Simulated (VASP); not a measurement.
# MnO2 (P-3m1) in VASP: a series of runs, part 2 of 2

VASP 6.6.1.

## Step 3: Single point, LDA, collinear spin, ferromagnetic start (12.14 Å³/atom)

This run uses another cell than the first one, of 12.14 Å³/atom.

The input, INCAR:

```
SYSTEM = MnO2
  PREC = Accurate
  ENCUT = 520
  EDIFF = 1E-7
  ISMEAR = -1
  SIGMA = 0.03
  LREAL = .False.
  LASPH = .True.
  NELM = 150
  ALGO = Normal
  ISIF = 2
  LWAVE = .False.
  LCHARG = .False.
  ISPIN = 2
  MAGMOM = 4 0 0
  LORBIT = 11
  LMAXMIX = 4
  NBANDS = 24
```

The input, KPOINTS:

```
Automatic mesh
0
Gamma
  11 11 6
  0 0 0
```

The input, POSCAR:

```
MnO2
1.0
    2.9665530707      0.0000000000      0.0000000000
   -1.4832765353      2.5691103209      0.0000000000
    0.0000000000      0.0000000000      4.7785215322
Mn O
1 2
Direct
    0.0000000000      0.0000000000      0.5000000000
    0.6666666667      0.3333333333      0.2937074300
    0.3333333333      0.6666666667      0.7062925700
```

Potentials or basis: VASP PAW LDA potentials, release 64 (Mn_pv, O).

Run with:

```
> cat potpaw_LDA.64/Mn_pv/POTCAR potpaw_LDA.64/O/POTCAR > POTCAR
> mpirun -np 1 vasp_std > vasp.out
```

OUTCAR:

```text
SYSTEM = MnO2
   PREC = Accurate
   ENCUT = 520
   EDIFF = 1E-7
   ISMEAR = -1
   LREAL = .False.
   LASPH = .True.
   NELM = 150
   ISIF = 2
   ISPIN = 2
   LORBIT = 11

 ion  position               nearest neighbor table
   1  0.000  0.000  0.500-   2 1.98   3 1.98   3 1.98   2 1.98   2 1.98   3 1.98
   2  0.667  0.333  0.294-   1 1.98   1 1.98   1 1.98
   3  0.333  0.667  0.706-   1 1.98   1 1.98   1 1.98

  LATTYP: Found a hexagonal cell.
 ALAT       =     2.9665530707
 C/A-ratio  =     1.6107992739

  Lattice vectors:

 A1 = (   2.9665530707,   0.0000000000,   0.0000000000)
 A2 = (  -1.4832765353,   2.5691103209,   0.0000000000)
 A3 = (   0.0000000000,   0.0000000000,   4.7785215322)

Analysis of symmetry for initial positions (statically):
=====================================================================
 Subroutine PRICEL returns:
 Original cell was already a primitive cell.

 Routine SETGRP: Setting up the symmetry group for a
 hexagonal supercell.

 Subroutine GETGRP returns: Found 12 space group operations
 (whereof 12 operations were pure point group operations)
 out of a pool of 24 trial point group operations.

The static configuration has the point symmetry D_3d.

Analysis of symmetry for dynamics (positions and initial velocities):
=====================================================================
 Subroutine PRICEL returns:
 Original cell was already a primitive cell.

 Routine SETGRP: Setting up the symmetry group for a
 hexagonal supercell.

 Subroutine GETGRP returns: Found 12 space group operations
 (whereof 12 operations were pure point group operations)
 out of a pool of 24 trial point group operations.

The dynamic configuration has the point symmetry D_3d.

Analysis of structural, dynamic, and magnetic symmetry:
=====================================================================
 Subroutine PRICEL returns:
 Original cell was already a primitive cell.

 Routine SETGRP: Setting up the symmetry group for a
 hexagonal supercell.

 Subroutine GETGRP returns: Found 12 space group operations
 (whereof 12 operations were pure point group operations)
 out of a pool of 24 trial point group operations.

The overall configuration has the point symmetry D_3d.

 Subroutine INISYM returns: Found 12 space group operations
 (whereof 12 operations are pure point group operations),
 and found     1 'primitive' translations

----------------------------------------------------------------------------------------

                                     Primitive cell

  volume of cell :      36.4190

  direct lattice vectors                    reciprocal lattice vectors
     2.966553071  0.000000000  0.000000000     0.337091559  0.194619902  0.000000000
    -1.483276535  2.569110321  0.000000000     0.000000000  0.389239805  0.000000000
     0.000000000  0.000000000  4.778521532     0.000000000  0.000000000  0.209269749

  length of vectors
     2.966553071  2.966553071  4.778521532     0.389239805  0.389239805  0.209269749

  position of ions in fractional coordinates (direct lattice)
     0.000000000  0.000000000  0.500000000
     0.666666667  0.333333333  0.293707430
     0.333333333  0.666666667  0.706292570

[... 71 lines left out ...]
   ISPIN  =      2    spin polarized calculation?
   LNONCOLLINEAR =      F non collinear calculations
   LSORBIT =      F    spin-orbit coupling
   LASPH  =      T    aspherical Exc in radial PAW
   ENCUT  =  520.0 eV  38.22 Ry    6.18 a.u.   5.52  5.52  8.88*2*pi/ulx,y,z
   NELM   =    150;   NELMIN=  2; NELMDL= -5     # of ELM steps
   EDIFF  = 0.1E-06   stopping-criterion for ELM
   LREAL  =      F    real-space projection
   EDIFFG = 0.1E-05   stopping-criterion for IOM
   NSW    =      0    number of steps for IOM
   IBRION =     -1    ionic relax: 0-MD 1-quasi-New 2-CG
   NFREE  =      0    steps in history (QN), initial steepest desc. (CG)
   ISIF   =      2    stress and relaxation
   ISYM   =      2    0-nonsym 1-usesym 2-fastsym
   POTIM  = 0.5000    time-step for ionic-motion
   TEBEG  =    0.0;   TEEND  =   0.0 temperature during run
   PSTRESS=    0.0 pullay stress
   NELECT =      25.0000    total number of electrons
   NUPDOWN=      -1.0000    fix difference up-down
   EMIN   =  10.00;   EMAX   =-10.00  energy-range for DOS
   EFERMI =   0.00;   METHOD = LEGACY
   ISMEAR =    -1;   SIGMA  =   0.03  broadening in eV -4-tet -1-fermi 0-gaus
   EFERMI_NEDOS =   21; number of points for ismear=-14 and -15
   IALGO  =     38    algorithm
   IMIX   =      4    mixing-type and parameters
     AMIX     =   0.40;   BMIX     =  1.00
     AMIX_MAG =   1.60;   BMIX_MAG =  1.00
  volume/ion in A,a.u.               =      12.14        81.92
  Fermi-wavevector in a.u.,A,eV,Ry     =   1.444149  2.729046 28.375856  2.085567
  Thomas-Fermi vector in A             =   2.562477
   LORBIT       =     11    0 simple, 1 ext, 2 COOP (PROOUT), +10 PAW based schemes
   GGA     = CA    functional components
   LHFCALC =     F    Hartree Fock is set to
   AEXX    =    0.0000 exact exchange contribution
   IVDW    =     0    specifies the selected vdW correction
   LEPSILON=     F    determine dielectric tensor
   LRPA    =     F    only Hartree local field effects (RPA)
 spin polarized calculation
  energy-cutoff  :      520.00
  volume of cell :       36.42
 maximum number of plane-waves:      1014
 NGX is ok and might be reduce to    24

 number of electron      24.9999998 magnetization       3.0000053

 Free energy of the ion-electron system (eV)
  ---------------------------------------------------
  ext. energy  EPLUGINS =         0.00000000
  ---------------------------------------------------
  free energy    TOTEN  =       -25.71183570 eV

  energy without entropy =      -25.71183555  energy(sigma->0) =      -25.71183563

 E-fermi :   2.1160     XC(G=0): -10.8513

 val. band max:        1.7565453918   @ k =   0.0909   0.0909   0.5000
 cond. band min:       2.4555505818   @ k =   0.0000   0.0000   0.5000
 fundamental gap:      0.6990051900
 Fermi energy:         2.1159816108

 spin component 1

 k-point     1 :       0.0000    0.0000    0.0000
  band No.  band energies     occupation
      1     -47.9511      1.00000
      2     -47.9511      1.00000
      3     -47.9198      1.00000
      4     -16.7492      1.00000
      5     -14.7883      1.00000
      6      -3.7498      1.00000
[... 637 lines left out ...]
     23      21.1045      0.00000
     24      23.6840      0.00000

 [... further k-points ...]

 spin component 2

 k-point     1 :       0.0000    0.0000    0.0000
  band No.  band energies     occupation
      1     -45.0633      1.00000
      2     -45.0633      1.00000
      3     -44.8988      1.00000
      4     -16.6305      1.00000
      5     -14.7185      1.00000
      6      -3.0479      1.00000
[... 637 lines left out ...]
     23      21.7594      0.00000
     24      23.7794      0.00000

 [... further k-points ...]

------------------------ aborting loop because EDIFF is reached ----------------------------------------

  FORCE on cell =-STRESS in cart. coord.  units (eV):
  Direction    XX          YY          ZZ          XY          YZ          ZX
  --------------------------------------------------------------------------------------
  -------------------------------------------------------------------------------------
  Total       -6.2629069     -6.2629069     -3.9007892     -0.0000000      0.0000000     -0.0000000
  in kB     -275.5231628   -275.5231628   -171.6068587     -0.0000000      0.0000000     -0.0000000
  external PRESSURE =    -240.8843948 kB  Pullay stress =       0.0000000 kB

 VOLUME and BASIS-vectors are now :
 -----------------------------------------------------------------------------
  energy-cutoff  :      520.00
  volume of cell :       36.42
      direct lattice vectors                 reciprocal lattice vectors
     2.966553071  0.000000000  0.000000000     0.337091559  0.194619902  0.000000000
    -1.483276535  2.569110321  0.000000000     0.000000000  0.389239805  0.000000000
     0.000000000  0.000000000  4.778521532     0.000000000  0.000000000  0.209269749

 POSITION                                       TOTAL-FORCE (eV/Angst)
 -----------------------------------------------------------------------------------
      0.00000      0.00000      2.38926        -0.000000      0.000000      0.000000
      1.48328      0.85637      1.40349        -0.000000      0.000000      1.790212
     -0.00000      1.71274      3.37503         0.000000     -0.000000     -1.790212
 -----------------------------------------------------------------------------------
    total drift:                               -0.000000      0.000000      0.000000

  FREE ENERGIE OF THE ION-ELECTRON SYSTEM (eV)
  ---------------------------------------------------
  free  energy   TOTEN  =       -25.7118357028 eV

  energy  without entropy=      -25.7118355519  energy(sigma->0) =      -25.71183563

 total charge

# of ion       s       p       d       tot
------------------------------------------
    1        0.317   6.379   4.846  11.541
    2        1.570   3.326   0.000   4.896
    3        1.570   3.326   0.000   4.896
--------------------------------------------------
tot          3.456  13.031   4.846  21.333

 magnetization (x)

# of ion       s       p       d       tot
------------------------------------------
    1        0.028   0.032   2.833   2.893
    2        0.004   0.005   0.000   0.009
    3        0.004   0.005   0.000   0.009
--------------------------------------------------
tot          0.036   0.042   2.833   2.911
```

It took 65 s on 1 thread of AMD EPYC 9R45 (Zen 5), shared host; peak memory 0.19 GiB.

What came out:

- Free energy: -25.7118 eV
- Pressure: -24.1 GPa
- Largest force: 1.790 eV/Å
- Band gap on the k mesh: 0.70 eV (least direct gap 0.77 eV)
- Net moment: 3.00 μB per cell
- Site moments: Mn +2.89; O +0.01 μB
- Valence electrons inside the program's atomic spheres: Mn 11.54; O 4.90

Forces in eV/Å, atoms in the order of the input:
```
Mn   0.000  0.000  0.000
O    0.000  0.000  1.790
O    0.000  0.000 -1.790
```

Levels at points of the mesh, in eV from the valence-band top:
Spin up:
| k point | band 10 | band 11 | band 12 | band 13 | band 14 | band 15 | band 16 | band 17 | band 18 | band 19 |
| --- | --- | --- | --- | --- | --- | --- | --- | --- | --- | --- |
| (0.00, 0.00, 0.00) | -2.08 | -1.21 | -1.21 | -0.90 | -0.31 | 2.38 | 2.38 | 6.26 | 9.66 | 13.52 |
| (0.00, 0.00, 0.50) | -2.08 | -2.04 | -1.25 | -1.25 | -0.07 | 2.43 | 2.43 | 8.29 | 8.40 | 13.03 |
Spin down:
```csv
k point,band 7,band 8,band 9,band 10,band 11,band 12,band 13,band 14,band 15,band 16
"(0.00, 0.00, 0.00)",-4.34,-4.34,-1.16,-1.16,-0.80,0.71,0.71,2.05,3.76,3.76
"(0.00, 0.00, 0.50)",-4.33,-4.06,-1.97,-1.20,-1.20,0.70,0.70,2.14,3.80,3.80
```

Caveat: the stress differs along the axes, from -28 to -17 GPa; a cell with one magnetic atom can't hold antiferromagnetic order, which such compounds often take; forces of over 1 eV/Å act on the atoms, so gaps and moduli don't describe the material at rest. A k mesh can miss the band edges.
